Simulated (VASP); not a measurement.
# HfTe2H in VASP: single point with PBE+D3(BJ)

Aim: the single point of HfTe2H with PBE+D3(BJ).

All numbers are computed with VASP 6.6.1; they aren't measurements. Logs are shortened: lines on timing, memory, paths and dates and some standing lists are left out, and cuts for length are marked.

### 1 The cell of the first run

The cell holds a slab with vacuum, 4 atoms: a = 3.905 Å, b = 3.905 Å, c = 20.990 Å, α = 90.00°, β = 90.00°, γ = 120.00°.

### 2 Single point, PBE+D3(BJ), collinear spin

INCAR

```
SYSTEM = HfTe2H
PREC     = Accurate       ! precision mode
ENCUT    = 400            ! plane-wave cutoff, eV
EDIFF    = 1E-6           ! SCF threshold, eV
ISMEAR   = 1              ! smearing method
SIGMA    = 0.1            ! smearing width, eV
LREAL    = .FALSE.        ! projectors in reciprocal space
LASPH    = .TRUE.         ! aspherical terms in the spheres
NELM     = 200            ! most SCF steps
ALGO     = Normal         ! electronic algorithm
ISIF     = 2              ! what is computed and relaxed
LWAVE    = .FALSE.        ! write WAVECAR
LCHARG   = .FALSE.        ! write CHGCAR
ISPIN    = 2              ! spin polarisation
MAGMOM   = 0 0 0 1        ! initial moments
LORBIT   = 11             ! projections on sites
LMAXMIX  = 4              ! l up to which the mixer works
LDIPOL   = .TRUE.       
IDIPOL   = 3            
DIPOL    = 0.5 0.5 0.327
GGA      = PE             ! functional
IVDW     = 12             ! dispersion correction
NBANDS   = 24             ! bands
GGA_COMPAT= .FALSE.      
NELMDL   = -8
```

KPOINTS

```
Automatic mesh
0
G
  9 9 1
  0 0 0
```

POSCAR

```
HfTe2H
1.0
    3.9048261770      0.0000000000      0.0000000000
   -1.9524130885      3.3816786666      0.0000000000
    0.0000000000      0.0000000000     20.9899909853
Hf Te H
1 2 1
Direct
    0.0000000000      0.0000000000      0.2760837533
    0.3333333333      0.6666666667      0.3616004881
    0.6666666667      0.3333333333      0.1905670185
    0.5000000000      1.3333333333      0.4807048746
```

Potentials or basis: VASP PAW PBE potentials, release 64 (Hf_pv, Te, H).

On the command line:

```bash
$ cat potpaw_PBE.64/Hf_pv/POTCAR potpaw_PBE.64/Te/POTCAR potpaw_PBE.64/H/POTCAR > POTCAR
$ mpirun -np 1 vasp_std > vasp.out
```

OUTCAR:

```text
SYSTEM = HfTe2H
   PREC = Accurate
   ENCUT = 400
   EDIFF = 1E-6
   ISMEAR = 1
   LREAL = .FALSE.
   LASPH = .TRUE.
   NELM = 200
   ISIF = 2
   ISPIN = 2
   LORBIT = 11
   GGA = PE
   IVDW = 12
   NELMDL = -8
 IVDW          = 12

 ion  position               nearest neighbor table
   1  0.000  0.000  0.276-   2 2.88   3 2.88   2 2.88   3 2.88   3 2.88   2 2.88
   2  0.333  0.667  0.362-   1 2.88   1 2.88   1 2.88
   3  0.667  0.333  0.191-   1 2.88   1 2.88   1 2.88
   4  0.500  0.333  0.481-

  LATTYP: Found a hexagonal cell.
 ALAT       =     3.9048261770
 C/A-ratio  =     5.3753970174

  Lattice vectors:

 A1 = (   3.9048261770,   0.0000000000,   0.0000000000)
 A2 = (  -1.9524130885,   3.3816786666,   0.0000000000)
 A3 = (   0.0000000000,   0.0000000000,  20.9899909853)

Analysis of symmetry for initial positions (statically):
=====================================================================
 Subroutine PRICEL returns:
 Original cell was already a primitive cell.

 Routine SETGRP: Setting up the symmetry group for a
 hexagonal supercell.

 Subroutine GETGRP returns: Found  1 space group operations
 (whereof  1 operations were pure point group operations)
 out of a pool of 24 trial point group operations.

The static configuration has the point symmetry C_1 .

Analysis of symmetry for dynamics (positions and initial velocities):
=====================================================================
 Subroutine PRICEL returns:
 Original cell was already a primitive cell.

 Routine SETGRP: Setting up the symmetry group for a
 hexagonal supercell.

 Subroutine GETGRP returns: Found  1 space group operations
 (whereof  1 operations were pure point group operations)
 out of a pool of 24 trial point group operations.

The dynamic configuration has the point symmetry C_1 .

Analysis of structural, dynamic, and magnetic symmetry:
=====================================================================
 Subroutine PRICEL returns:
 Original cell was already a primitive cell.

 Routine SETGRP: Setting up the symmetry group for a
 hexagonal supercell.

 Subroutine GETGRP returns: Found  1 space group operations
 (whereof  1 operations were pure point group operations)
 out of a pool of 24 trial point group operations.

The overall configuration has the point symmetry C_1 .

 Subroutine INISYM returns: Found  1 space group operations
 (whereof  1 operations are pure point group operations),
 and found     1 'primitive' translations

[... 136 lines left out ...]

 dipolmoment           0.000000      0.000000     -0.000459 electrons x Angstroem

 number of electron      23.0000001 magnetization       0.9798114

 dipolmoment           0.000000      0.000000      0.014536 electrons x Angstroem

 Free energy of the ion-electron system (eV)
  ---------------------------------------------------
  ext. energy  EPLUGINS =         0.00000000
  ---------------------------------------------------
  free energy    TOTEN  =       -19.79083266 eV

  energy without entropy =      -19.78906049  energy(sigma->0) =      -19.79024193

 E-fermi :  -1.4257     XC(G=0):  -3.8866

 val. band max:       -1.4269790777   @ k =  -0.4444   0.4444   0.0000
 cond. band min:      -1.3937888537   @ k =   0.0000   0.4444   0.0000
 fundamental gap:      0.0331902240
 Fermi energy:        -1.4257449947

 spin component 1

 k-point     1 :       0.0000    0.0000    0.0000
  band No.  band energies     occupation
      1     -32.8888      1.00000
      2     -32.8877      1.00000
      3     -32.8838      1.00000
      4     -13.4267      1.00000
      5     -12.4457      1.00000
      6      -6.1768      1.00000
[... 613 lines left out ...]
     22       5.4463      0.00000
     23       5.7587      0.00000

 [... further k-points ...]

 spin component 2

 k-point     1 :       0.0000    0.0000    0.0000
  band No.  band energies     occupation
      1     -32.8814      1.00000
      2     -32.8781      1.00000
      3     -32.8771      1.00000
      4     -13.4141      1.00000
      5     -12.4357      1.00000
      6      -6.0056      1.00000
[... 613 lines left out ...]
     22       5.6706      0.00000
     23       5.9577      0.00000

 [... further k-points ...]

 [bands above 23 left out]

------------------------ aborting loop because EDIFF is reached ----------------------------------------

 vacuum level on the upper side and lower side of the slab       (xc-potential included)        -0.007        -0.219

 Edisp (eV)   -0.98367

 E8    (eV) :    -0.4868

  FORCE on cell =-STRESS in cart. coord.  units (eV):
  Direction    XX          YY          ZZ          XY          YZ          ZX
  --------------------------------------------------------------------------------------
  -------------------------------------------------------------------------------------
  Total      -0.11510    -0.12122    -0.53226     0.01106     0.01244     0.01907
  in kB      -0.66534    -0.70068    -3.07675     0.06392     0.07189     0.11023
  external pressure =       -1.48 kB  Pullay stress =        0.00 kB

 VOLUME and BASIS-vectors are now :
 -----------------------------------------------------------------------------
  energy-cutoff  :      400.00
  volume of cell :      277.17
      direct lattice vectors                 reciprocal lattice vectors
     3.904826177  0.000000000  0.000000000     0.256093346  0.147855562  0.000000000
    -1.952413088  3.381678667  0.000000000     0.000000000  0.295711124  0.000000000
     0.000000000  0.000000000 20.989990985     0.000000000  0.000000000  0.047641755

 POSITION                                       TOTAL-FORCE (eV/Angst)
 -----------------------------------------------------------------------------------
      0.00000      0.00000      5.79500        -0.006188      0.003071      0.010438
     -0.00000      2.25445      7.58999         0.002828     -0.008563      0.020022
      1.95241      1.12723      4.00000         0.000115     -0.000775      0.059995
      1.30161      1.12723     10.08999         0.003245      0.006267     -0.090455
 -----------------------------------------------------------------------------------
    total drift:                               -0.000015     -0.000039     -0.000028

  FREE ENERGIE OF THE ION-ELECTRON SYSTEM (eV)
  ---------------------------------------------------
  free  energy   TOTEN  =       -20.7744983006 eV

  energy  without entropy=      -20.7727261300  energy(sigma->0) =      -20.77390758

 vacuum level on the upper side and lower side of the slab         3.481         3.262

 total charge

# of ion       s       p       d       tot
------------------------------------------
    1        0.302   6.407   1.456   8.165
    2        1.375   2.041   0.034   3.450
    3        1.374   2.051   0.032   3.457
    4        0.380   0.000   0.000   0.381
--------------------------------------------------
tot          3.431  10.500   1.522  15.453

 magnetization (x)

# of ion       s       p       d       tot
------------------------------------------
    1        0.001   0.004   0.013   0.017
    2        0.007   0.003   0.002   0.012
    3        0.000   0.009   0.000   0.009
    4        0.366   0.000   0.000   0.366
--------------------------------------------------
tot          0.374   0.016   0.014   0.404
```

Wall time 7.9 min (1 thread of Intel Xeon 6975P-C (Granite Rapids), shared host); peak memory 0.59 GiB.

What came out:

- Free energy: -20.7745 eV
- Largest force: 0.091 eV/Å
- Band gap on the k mesh: zero (filled and empty bands overlap)
- Net moment: 0.98 μB per cell
- Site moments: Hf +0.02; Te +0.01; H +0.37 μB
- Valence electrons inside the program's atomic spheres: Hf 8.16; Te 3.45, 3.46; H 0.38
- Dispersion energy per atom: -0.246 eV

Forces on the atoms (eV/Å):
```
Hf  -0.006  0.003  0.010
Te   0.003 -0.009  0.020
Te   0.000 -0.001  0.060
H    0.003  0.006 -0.090
```

Caveat: spin-orbit coupling is left out, which moves the levels of the heavy elements.
